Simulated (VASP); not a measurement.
Set up this calculation in VASP 6.6.1, as the native input.

```
Task                   : single point
Functional             : LDA
Potentials or basis    : VASP PAW LDA potentials, release 64 (Ga_d, As)
Cutoff                 : 520 eV
k mesh                 : 3 × 3 × 3
Occupations            : gaussian, width 0.02 eV
Spin                   : no spin polarisation
Dipole correction      : no
Further INCAR settings : LREAL = Auto; ALGO = Normal; EDIFF = 1e-06; NBANDS = 166
```

The structure of GaAs lies in POSCAR:

```
GaAs
1.0
   -5.6033815920      5.6033815920     -5.6033815920
    5.6033815920     -5.6033815920     -5.6033815920
   -5.6033815920     -5.6033815920      5.6033815920
Ga As
16 16
Direct
    0.2500000000      0.7500000000      0.0000000000
    0.0000000000      0.7500000000      0.2500000000
    0.7500000000      0.7500000000      0.5000000000
    0.5000000000      0.5000000000      0.0000000000
    0.5000000000      0.7500000000      0.7500000000
    0.2500000000      0.5000000000      0.2500000000
    0.0000000000      0.5000000000      0.5000000000
    0.7500000000      0.2500000000      0.0000000000
    0.7500000000      0.5000000000      0.7500000000
    0.5000000000      0.2500000000      0.2500000000
    0.2500000000      0.2500000000      0.5000000000
    0.0000000000      0.0000000000      0.0000000000
    0.0000000000      0.2500000000      0.7500000000
    0.7500000000      0.0000000000      0.2500000000
    0.5000000000      0.0000000000      0.5000000000
    0.2500000000      0.0000000000      0.7500000000
    0.5000000000      0.0000000000      0.2500000000
    0.2500000000      1.0000000000      0.5000000000
    1.0000000000      1.0000000000      0.7500000000
    0.7500000000      0.7500000000      0.2500000000
    0.7500000000      1.0000000000      1.0000000000
    0.5000000000      0.7500000000      0.5000000000
    0.2500000000      0.7500000000      0.7500000000
    0.0000000000      0.5000000000      0.2500000000
    1.0000000000      0.7500000000      1.0000000000
    0.7500000000      0.5000000000      0.5000000000
    0.5000000000      0.5000000000      0.7500000000
    0.2500000000      0.2500000000      0.2500000000
    0.2500000000      0.5000000000      0.0000000000
    1.0000000000      0.2500000000      0.5000000000
    0.7500000000      0.2500000000      0.7500000000
    0.5000000000      0.2500000000      0.0000000000
```

The input as run:

INCAR

```
ALGO     = Normal         # electronic algorithm
EDIFF    = 1E-6           # SCF threshold, eV
ENCUT    = 520            # plane-wave cutoff, eV
ISIF     = 2              # what is computed and relaxed
ISMEAR   = 0              # smearing method
LASPH    = True           # aspherical terms in the spheres
LCHARG   = False          # write CHGCAR
LREAL    = Auto         
LWAVE    = False          # write WAVECAR
NBANDS   = 166            # bands
NELM     = 100            # most SCF steps
PREC     = Accurate       # precision mode
SIGMA    = 0.02           # smearing width, eV
```

KPOINTS

```
k-points
0
Gamma
  3 3 3
```

Potentials or basis: VASP PAW LDA potentials, release 64 (Ga_d, As).

The run is started by

```console
$ cat potpaw_LDA.64/Ga_d/POTCAR potpaw_LDA.64/As/POTCAR > POTCAR
$ mpirun -np 1 vasp_std > vasp.out
```

It gave:

```yaml
Pressure: 0.2 GPa
Band_gap_on_the_k_mesh: 0.53 eV
```

Caveat: semilocal functionals underestimate gaps, and a narrow one can read as zero.

Run time: 18 min on 1 thread of AMD EPYC (Zen 4) (shared host), peak memory 0.7 GiB.
